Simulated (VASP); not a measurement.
# Mg2Ge (Fm-3m) in VASP: further runs

Mg2Ge is run at these levels: HSE06; tasks: single point.

All numbers are computed with VASP 6.6.1; they aren't measurements. Logs are shortened: lines on timing, memory, paths and dates and some standing lists are left out, and cuts for length are marked.

### Step 1. The cell of the first run

It takes space group Fm-3m (No. 225, cubic). Conventional cell: a = 6.303 Å, b = 6.303 Å, c = 6.303 Å, α = 90.00°, β = 90.00°, γ = 90.00°. Within 3.6 Å of Ge (site symmetry m-3m) lie 8 Mg at 2.73 Å. Mg (site symmetry -43m) has 4 Ge at 2.73 Å and 6 Mg at 3.15 Å within 3.6 Å.

### Step 2. Single point, HSE06 (strain -1.0%)

File POSCAR:

```
Mg2Ge
1.0
    0.0000000000      3.1512702252      3.1512702252
    3.1512702252      0.0000000000      3.1512702252
    3.1512702252      3.1512702252      0.0000000000
Ge Mg
1 2
Direct
    0.0000000000      0.0000000000      0.0000000000
    0.2500000000      0.2500000000      0.2500000000
    0.7500000000      0.7500000000      0.7500000000
```

File INCAR.step1:

```
SYSTEM = Mg2Ge
PREC = Accurate ; ENCUT = 520
EDIFF = 1E-5 ; ISMEAR = -1
SIGMA = 0.02 ; LREAL = .False.
LASPH = .True. ; NELM = 120
ALGO = Normal ; ISIF = 2
LWAVE = .True. ; LCHARG = .False.
GGA = PE ; NBANDS = 16
GGA_COMPAT = .False.
```

File INCAR.step2:

```
SYSTEM = Mg2Ge
PREC = Accurate ; ENCUT = 520
EDIFF = 1E-6 ; ISMEAR = -1
SIGMA = 0.02 ; LREAL = .False.
LASPH = .True. ; NELM = 120
ALGO = Normal ; ISIF = 2
LWAVE = .False. ; LCHARG = .False.
GGA = PE ; LHFCALC = .True.
HFSCREEN = 0.2079 ; PRECFOCK = Normal
ISTART = 1 ; NBANDS = 16
GGA_COMPAT = .False.
```

File KPOINTS:

```
Automatic mesh
0
Gamma
  6 6 6
  0 0 0
```

Potentials or basis: VASP PAW PBE potentials, release 64 (Ge_d, Mg).

Started as:

```
> cat potpaw_PBE.64/Ge_d/POTCAR potpaw_PBE.64/Mg/POTCAR > POTCAR
> cp INCAR.step1 INCAR
> mpirun -np 1 vasp_std > vasp.out
> cp INCAR.step2 INCAR
> mpirun -np 1 vasp_std > vasp.out
```

OUTCAR:

```text
SYSTEM = Mg2Ge
   PREC = Accurate
   ENCUT = 520
   EDIFF = 1E-6
   ISMEAR = -1
   LREAL = .False.
   LASPH = .True.
   NELM = 120
   ISIF = 2
   GGA = PE
   LHFCALC = .True.
   HFSCREEN = 0.2079
   PRECFOCK = Normal
   ISTART = 1

 ion  position               nearest neighbor table
   1  0.000  0.000  0.000-   3 2.73   3 2.73   3 2.73   2 2.73   2 2.73   2 2.73   3 2.73   2 2.73

   2  0.250  0.250  0.250-   1 2.73   1 2.73   1 2.73   1 2.73   3 3.15   3 3.15   3 3.15   3 3.15
                             3 3.15   3 3.15
   3  0.750  0.750  0.750-   1 2.73   1 2.73   1 2.73   1 2.73   2 3.15   2 3.15   2 3.15   2 3.15
                             2 3.15   2 3.15

  LATTYP: Found a face centered cubic cell.
 ALAT       =     6.3025404504

  Lattice vectors:

 A1 = (   0.0000000000,   3.1512702252,   3.1512702252)
 A2 = (   3.1512702252,   0.0000000000,   3.1512702252)
 A3 = (   3.1512702252,   3.1512702252,   0.0000000000)

Analysis of symmetry for initial positions (statically):
=====================================================================
 Subroutine PRICEL returns:
 Original cell was already a primitive cell.

 Routine SETGRP: Setting up the symmetry group for a
 face centered cubic supercell.

 Subroutine GETGRP returns: Found 48 space group operations
 (whereof 48 operations were pure point group operations)
 out of a pool of 48 trial point group operations.

The static configuration has the point symmetry O_h .

Analysis of symmetry for dynamics (positions and initial velocities):
=====================================================================
 Subroutine PRICEL returns:
 Original cell was already a primitive cell.

 Routine SETGRP: Setting up the symmetry group for a
 face centered cubic supercell.

 Subroutine GETGRP returns: Found 48 space group operations
 (whereof 48 operations were pure point group operations)
 out of a pool of 48 trial point group operations.

The dynamic configuration has the point symmetry O_h .

 Subroutine INISYM returns: Found 48 space group operations
 (whereof 48 operations are pure point group operations),
 and found     1 'primitive' translations

[... 91 lines left out ...]
   IBRION =     -1    ionic relax: 0-MD 1-quasi-New 2-CG
   NFREE  =      0    steps in history (QN), initial steepest desc. (CG)
   ISIF   =      2    stress and relaxation
   ISYM   =      3    0-nonsym 1-usesym 2-fastsym
   POTIM  = 0.5000    time-step for ionic-motion
   TEBEG  =    0.0;   TEEND  =   0.0 temperature during run
   PSTRESS=    0.0 pullay stress
   NELECT =      18.0000    total number of electrons
   NUPDOWN=      -1.0000    fix difference up-down
   EMIN   =  10.00;   EMAX   =-10.00  energy-range for DOS
   EFERMI =   0.00;   METHOD = LEGACY
   ISMEAR =    -1;   SIGMA  =   0.02  broadening in eV -4-tet -1-fermi 0-gaus
   EFERMI_NEDOS =   21; number of points for ismear=-14 and -15
   IALGO  =     38    algorithm
   IMIX   =      1    mixing-type and parameters
     AMIX     =   0.40;   BMIX     =  1.00
     AMIX_MAG =   1.60;   BMIX_MAG =  1.00
  volume/ion in A,a.u.               =      20.86       140.79
  Fermi-wavevector in a.u.,A,eV,Ry     =   1.080613  2.042062 15.887844  1.167724
  Thomas-Fermi vector in A             =   2.216608
   LORBIT       =      0    0 simple, 1 ext, 2 COOP (PROOUT), +10 PAW based schemes
   GGA     = PE    functional components
   LHFCALC =     T    Hartree Fock is set to
   PRECFOCK=normal    Normal, Fast or Accurate (Low or Medium for compatibility)
   ENCUT4O =  -1.0   cutoff for four orbital integrals eV
   NKREDX  =     1    reduce k-point grid by
   NKREDY  =     1    reduce k-point grid by
   NKREDZ  =     1    reduce k-point grid by
   AEXX    =    0.2500 exact exchange contribution
   HFSCREEN=    0.2079 screening length (either q_TF or 0.3 A-1)
   HFSCREENC=   0.2079 screening length for correlation (either q_TF or 0.3 A-1)
   ENCUTFOCK=  -1.0 apply spherical cutoff to Coloumb kernel
   IVDW    =     0    specifies the selected vdW correction
   LEPSILON=     F    determine dielectric tensor
   LRPA    =     F    only Hartree local field effects (RPA)
 non-spin polarized calculation
  energy-cutoff  :      520.00
  volume of cell :       62.59
 maximum number of plane-waves:      1700
 NGX is ok and might be reduce to    36

 number of electron      17.9999992 magnetization

 Free energy of the ion-electron system (eV)
  ---------------------------------------------------
  ext. energy  EPLUGINS =         0.00000000
  ---------------------------------------------------
  free energy    TOTEN  =        -9.32831076 eV

  energy without entropy =       -9.32831069  energy(sigma->0) =       -9.32831073

 E-fermi :   3.7412     XC(G=0):  -7.6754

 val. band max:        3.4978217193   @ k =   0.0000   0.0000   0.0000
 cond. band min:       3.9846091073   @ k =   0.5000   0.5000   0.0000
 fundamental gap:      0.4867873880
 Fermi energy:         3.7412156666

 k-point     1 :       0.0000    0.0000    0.0000
  band No.  band energies     occupation
      1     -23.2552      2.00000
      2     -23.2552      2.00000
      3     -23.2552      2.00000
      4     -23.2398      2.00000
      5     -23.2398      2.00000
      6      -7.5245      2.00000
[... 281 lines left out ...]
      3     -23.2528      2.00000
      4     -23.2402      2.00000
      5     -23.2389      2.00000
      6      -5.4379      2.00000
[... 8 lines left out ...]
     15      13.5139      0.00000
     16      14.2342      0.00000

------------------------ aborting loop because EDIFF is reached ----------------------------------------

  FORCE on cell =-STRESS in cart. coord.  units (eV):
  Direction    XX          YY          ZZ          XY          YZ          ZX
  --------------------------------------------------------------------------------------
  -------------------------------------------------------------------------------------
  Total        0.8155489      0.8155489      0.8155489      0.0000000     -0.0000000     -0.0000000
  in kB       20.8772686     20.8772686     20.8772686      0.0000000     -0.0000000     -0.0000000
  external PRESSURE =      20.8772686 kB  Pullay stress =       0.0000000 kB

 VOLUME and BASIS-vectors are now :
 -----------------------------------------------------------------------------
  energy-cutoff  :      520.00
  volume of cell :       62.59
      direct lattice vectors                 reciprocal lattice vectors
     0.000000000  3.151270225  3.151270225    -0.158666177  0.158666177  0.158666177
     3.151270225  0.000000000  3.151270225     0.158666177 -0.158666177  0.158666177
     3.151270225  3.151270225  0.000000000     0.158666177  0.158666177 -0.158666177

 POSITION                                       TOTAL-FORCE (eV/Angst)
 -----------------------------------------------------------------------------------
      0.00000      0.00000      0.00000         0.000000      0.000000      0.000000
      1.57564      1.57564      1.57564        -0.000000     -0.000000     -0.000000
      4.72691      4.72691      4.72691         0.000000      0.000000     -0.000000
 -----------------------------------------------------------------------------------
    total drift:                                0.000060      0.000008      0.000028

  FREE ENERGIE OF THE ION-ELECTRON SYSTEM (eV)
  ---------------------------------------------------
  free  energy   TOTEN  =        -9.3283107643 eV

  energy  without entropy=       -9.3283106884  energy(sigma->0) =       -9.32831073
```

OUTCAR.step1:

```text
SYSTEM = Mg2Ge
   PREC = Accurate
   ENCUT = 520
   EDIFF = 1E-5
   ISMEAR = -1
   LREAL = .False.
[... 521 lines left out ...]
      0.00000      0.00000      0.00000        -0.000000     -0.000000     -0.000000
      1.57564      1.57564      1.57564         0.000000      0.000000     -0.000000
      4.72691      4.72691      4.72691        -0.000000      0.000000      0.000000
 -----------------------------------------------------------------------------------
    total drift:                               -0.000000      0.000000      0.000000

  FREE ENERGIE OF THE ION-ELECTRON SYSTEM (eV)
  ---------------------------------------------------
  free  energy   TOTEN  =        -8.3067218392 eV

  energy  without entropy=       -8.3064465424  energy(sigma->0) =       -8.30658419
```

Wall time 1.9 h (1 thread of Intel Xeon Platinum 8259CL at 2.50GHz (Skylake/Cascade Lake), shared host); peak memory 0.35 GiB.

Results:

```yaml
Free_energy: -9.3283 eV
Pressure: 2.1 GPa
Band_gap_on_the_k_mesh: 0.49 eV (least direct gap 1.93 eV)
```

Caveat: the cell differs from its parent crystal (strain -1.0%); the structure was generated, so it needn't be the stable form of Mg2Ge; the PAW data sets were made with another functional, which shifts forces and pressure a little. A k mesh can miss the band edges.

(Part 1 of 2 ends here.)
